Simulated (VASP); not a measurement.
# Sr2Yb (Fd-3m) in VASP: notebook

The runs below take Sr2Yb through single point, with PBE, PBE+U.

Everything below comes from runs of VASP 6.6.1. Logs are shortened: lines on timing, memory, paths and dates and some standing lists are left out, and cuts for length are marked.

## Step 1: The cell of the first run

Symmetry: Fd-3m, No. 227, cubic system. Conventional cell: a = 8.771 Å, b = 8.771 Å, c = 8.771 Å, α = 90.00°, β = 90.00°, γ = 90.00°. Within 4.1 Å of Sr (site symmetry -3m) lie 6 Sr at 3.10 Å and 6 Yb at 3.64 Å. Within 4.8 Å of Yb (site symmetry -43m) lie 12 Sr at 3.64 Å and 4 Yb at 3.80 Å.

## Step 2: Single point, PBE

The input, INCAR:

```
SYSTEM = Sr2Yb
PREC     = Accurate       ! precision mode
ENCUT    = 520            ! plane-wave cutoff, eV
EDIFF    = 1E-6           ! SCF threshold, eV
ISMEAR   = 0              ! smearing method
SIGMA    = 0.1            ! smearing width, eV
LREAL    = .FALSE.        ! projectors in reciprocal space
LASPH    = .TRUE.         ! aspherical terms in the spheres
NELM     = 100            ! most SCF steps
ALGO     = Normal         ! electronic algorithm
ISIF     = 2              ! what is computed and relaxed
LWAVE    = .FALSE.        ! write WAVECAR
LCHARG   = .FALSE.        ! write CHGCAR
GGA      = PE             ! functional
NBANDS   = 53             ! bands
```

The input, KPOINTS:

```
regular mesh
0
G
  4 4 4
  0 0 0
```

The input, POSCAR:

```
Sr2Yb
1.0
    0.0000000000      4.3854617400      4.3854617400
    4.3854617400      0.0000000000      4.3854617400
    4.3854617400      4.3854617400      0.0000000000
Sr Yb
4 2
Direct
    0.6250000000      0.6250000000      0.6250000000
    0.1250000000      0.6250000000      0.6250000000
    0.6250000000      0.6250000000      0.1250000000
    0.6250000000      0.1250000000      0.6250000000
    0.0000000000      0.0000000000      0.0000000000
    0.2500000000      0.2500000000      0.2500000000
```

Potentials or basis: VASP PAW PBE potentials, release 64 (Sr_sv, Yb).

Launch:

```sh
$ cat potpaw_PBE.64/Sr_sv/POTCAR potpaw_PBE.64/Yb/POTCAR > POTCAR
$ mpirun -np 1 vasp_std > vasp.out
```

OUTCAR:

```text
SYSTEM = Sr2Yb
   PREC = Accurate
   ENCUT = 520
   EDIFF = 1E-6
   ISMEAR = 0
   LREAL = .FALSE.
   LASPH = .TRUE.
   NELM = 100
   ISIF = 2
   GGA = PE

 ion  position               nearest neighbor table
   1  0.625  0.625  0.625-   2 3.10   3 3.10   4 3.10   3 3.10   4 3.10   2 3.10   6 3.64   5 3.64
                             6 3.64   5 3.64   6 3.64   5 3.64
   2  0.125  0.625  0.625-   1 3.10   3 3.10   4 3.10   1 3.10   3 3.10   4 3.10   5 3.64   6 3.64
                             5 3.64   5 3.64   6 3.64   6 3.64
   3  0.625  0.625  0.125-   1 3.10   1 3.10   2 3.10   4 3.10   4 3.10   2 3.10   6 3.64   5 3.64
                             6 3.64   5 3.64   6 3.64   5 3.64
   4  0.625  0.125  0.625-   1 3.10   3 3.10   1 3.10   2 3.10   3 3.10   2 3.10   5 3.64   6 3.64
                             5 3.64   6 3.64   6 3.64   5 3.64
   5  0.000  0.000  0.000-   1 3.64   3 3.64   4 3.64   1 3.64   2 3.64   3 3.64   1 3.64   2 3.64
                             4 3.64   2 3.64   3 3.64   4 3.64   6 3.80   6 3.80   6 3.80   6 3.80
   6  0.250  0.250  0.250-   2 3.64   3 3.64   4 3.64   1 3.64   2 3.64   4 3.64   1 3.64   2 3.64
                             3 3.64   1 3.64   3 3.64   4 3.64   5 3.80   5 3.80   5 3.80   5 3.80

  LATTYP: Found a face centered cubic cell.
 ALAT       =     8.7709234800

  Lattice vectors:

 A1 = (   0.0000000000,   4.3854617400,   4.3854617400)
 A2 = (   4.3854617400,   0.0000000000,   4.3854617400)
 A3 = (   4.3854617400,   4.3854617400,   0.0000000000)

Analysis of symmetry for initial positions (statically):
=====================================================================
 Subroutine PRICEL returns:
 Original cell was already a primitive cell.

 Routine SETGRP: Setting up the symmetry group for a
 face centered cubic supercell.

 Subroutine GETGRP returns: Found 48 space group operations
 (whereof 24 operations were pure point group operations)
 out of a pool of 48 trial point group operations.

The static configuration has the point symmetry T_d .
 The point group associated with its full space group is O_h .

Analysis of symmetry for dynamics (positions and initial velocities):
=====================================================================
 Subroutine PRICEL returns:
 Original cell was already a primitive cell.

 Routine SETGRP: Setting up the symmetry group for a
 face centered cubic supercell.

 Subroutine GETGRP returns: Found 48 space group operations
 (whereof 24 operations were pure point group operations)
 out of a pool of 48 trial point group operations.

The dynamic configuration has the point symmetry T_d .
 The point group associated with its full space group is O_h .

[... 94 lines left out ...]
   NFREE  =      0    steps in history (QN), initial steepest desc. (CG)
   ISIF   =      2    stress and relaxation
   ISYM   =      2    0-nonsym 1-usesym 2-fastsym
   POTIM  = 0.5000    time-step for ionic-motion
   TEBEG  =    0.0;   TEEND  =   0.0 temperature during run
   PSTRESS=    0.0 pullay stress
   NELECT =      88.0000    total number of electrons
   NUPDOWN=      -1.0000    fix difference up-down
   EMIN   =  10.00;   EMAX   =-10.00  energy-range for DOS
   EFERMI =   0.00;   METHOD = LEGACY
   ISMEAR =     0;   SIGMA  =   0.10  broadening in eV -4-tet -1-fermi 0-gaus
   EFERMI_NEDOS =   21; number of points for ismear=-14 and -15
   IALGO  =     38    algorithm
   IMIX   =      4    mixing-type and parameters
     AMIX     =   0.40;   BMIX     =  1.00
     AMIX_MAG =   1.60;   BMIX_MAG =  1.00
  volume/ion in A,a.u.               =      28.11       189.72
  Fermi-wavevector in a.u.,A,eV,Ry     =   1.317884  2.490439 23.630833  1.736817
  Thomas-Fermi vector in A             =   2.447893
   LORBIT       =      0    0 simple, 1 ext, 2 COOP (PROOUT), +10 PAW based schemes
   GGA     = PE    functional components
   LHFCALC =     F    Hartree Fock is set to
   AEXX    =    0.0000 exact exchange contribution
   IVDW    =     0    specifies the selected vdW correction
   LEPSILON=     F    determine dielectric tensor
   LRPA    =     F    only Hartree local field effects (RPA)
 non-spin polarized calculation
 Gauss-broadening in eV      SIGMA  =   0.10
  energy-cutoff  :      520.00
  volume of cell :      168.68
 maximum number of plane-waves:      4573
 NGX is ok and might be reduce to    48
   NGX = 23   NGY = 23   NGZ = 23

 number of electron      87.9999981 magnetization

 Free energy of the ion-electron system (eV)
  ---------------------------------------------------
  ext. energy  EPLUGINS =         0.00000000
  ---------------------------------------------------
  free energy    TOTEN  =        -6.97651152 eV

  energy without entropy =       -6.92503802  energy(sigma->0) =       -6.95077477

 E-fermi :   3.7907     XC(G=0):  -9.9993

 val. band max:        3.7694070611   @ k =   0.5000   0.2500   0.0000
 cond. band min:       3.8077164365   @ k =  -0.2500   0.2500   0.0000
 fundamental gap:      0.0383093754
 Fermi energy:         3.7906813646

 k-point     1 :       0.0000    0.0000    0.0000
  band No.  band energies     occupation
      1     -47.8307      2.00000
      2     -47.8228      2.00000
      3     -31.9804      2.00000
      4     -31.5459      2.00000
      5     -31.5459      2.00000
      6     -31.5459      2.00000
[... 437 lines left out ...]
     52       4.9850      0.00000
     53       5.7685      0.00000

------------------------ aborting loop because EDIFF is reached ----------------------------------------

  FORCE on cell =-STRESS in cart. coord.  units (eV):
  Direction    XX          YY          ZZ          XY          YZ          ZX
  --------------------------------------------------------------------------------------
  -------------------------------------------------------------------------------------
  Total       19.0373394     19.0373394     19.0373394      0.0000000     -0.0000000      0.0000000
  in kB      180.8176664    180.8176664    180.8176664      0.0000000     -0.0000000      0.0000000
  external PRESSURE =     180.8176664 kB  Pullay stress =       0.0000000 kB

 VOLUME and BASIS-vectors are now :
 -----------------------------------------------------------------------------
  energy-cutoff  :      520.00
  volume of cell :      168.68
      direct lattice vectors                 reciprocal lattice vectors
     0.000000000  4.385461740  4.385461740    -0.114013080  0.114013080  0.114013080
     4.385461740  0.000000000  4.385461740     0.114013080 -0.114013080  0.114013080
     4.385461740  4.385461740  0.000000000     0.114013080  0.114013080 -0.114013080

 POSITION                                       TOTAL-FORCE (eV/Angst)
 -----------------------------------------------------------------------------------
      5.48183      5.48183      5.48183         0.000000     -0.000000     -0.000000
      5.48183      3.28910      3.28910         0.000000     -0.000000     -0.000000
      3.28910      3.28910      5.48183         0.000000     -0.000000     -0.000000
      3.28910      5.48183      3.28910         0.000000     -0.000000     -0.000000
      0.00000      0.00000      0.00000         0.000000      0.000000      0.000000
      2.19273      2.19273      2.19273        -0.000000     -0.000000     -0.000000
 -----------------------------------------------------------------------------------
    total drift:                               -0.000000     -0.000000     -0.000000

  FREE ENERGIE OF THE ION-ELECTRON SYSTEM (eV)
  ---------------------------------------------------
  free  energy   TOTEN  =        -6.9765115157 eV

  energy  without entropy=       -6.9250380200  energy(sigma->0) =       -6.95077477
```

OSZICAR:

```text
N       E                     dE             d eps       ncg     rms          rms(c)
DAV:   1     0.912545284973E+03    0.91255E+03   -0.33753E+04  1329   0.923E+03
DAV:   2     0.182972604882E+03   -0.72957E+03   -0.69739E+03  1423   0.121E+03
DAV:   3     0.236675872488E+02   -0.15931E+03   -0.15576E+03  1282   0.307E+02
[... 45 lines left out ...]
DAV:  49    -0.697652372614E+01   -0.19715E-05   -0.13006E-05   928   0.185E-02    0.199E-01
DAV:  50    -0.697651417895E+01    0.95472E-05   -0.18313E-05   984   0.454E-02    0.730E-02
DAV:  51    -0.697651534970E+01   -0.11708E-05   -0.23630E-05   968   0.155E-01    0.893E-02
DAV:  52    -0.697651123491E+01    0.41148E-05   -0.77932E-06   887   0.899E-02    0.299E-02
DAV:  53    -0.697651151569E+01   -0.28079E-06   -0.93743E-07   553   0.182E-02
   1 F= -.69765115E+01 E0= -.69507748E+01  d E =-.514735E-01
```

stdout:

```text
POSCAR found type information on POSCAR SrYb
 POSCAR found :  2 types and       6 ions
 scaLAPACK will be used
 LDA part: xc-table for (Slater+PW92), standard interpolation
 POSCAR, INCAR and KPOINTS ok, starting setup
 FFT: planning ... GRIDC
 FFT: planning ... GRID_SOFT
 FFT: planning ... GRID
 WAVECAR not read
 entering main loop
```

Run time: 6.4 min. Hardware: 1 thread of Intel Xeon Platinum 8259CL at 2.50GHz (Skylake/Cascade Lake), shared host; peak memory 0.36 GiB.

Results:

```yaml
Free_energy: -6.9765 eV
Pressure: 18.1 GPa
Band_gap_on_the_k_mesh: zero (band 44 reaches 4.00 eV, above the bottom of band 45 at 3.51 eV)
```

Levels at points of the mesh, in eV from the Fermi level:
```tsv
k point	band 42	band 43	band 44	band 45	band 46	band 47
(0.00, 0.00, 0.00)	-0.38	-0.38	-0.28	-0.28	-0.28	1.18
(0.50, 0.00, 0.00)	-0.29	-0.29	-0.11	0.48	0.48	0.52
(0.50, 0.50, 0.00)	-0.39	0.19	0.19	0.34	0.34	0.65
```

Caveat: spin-orbit coupling is left out, which moves the levels of the heavy elements; without U or exact exchange the f levels are misplaced, which can close gaps and shift moments and volumes. Spin polarisation is off, so any magnetic state and its effect on volume and gap are missing.

[end of part 1 of 2]
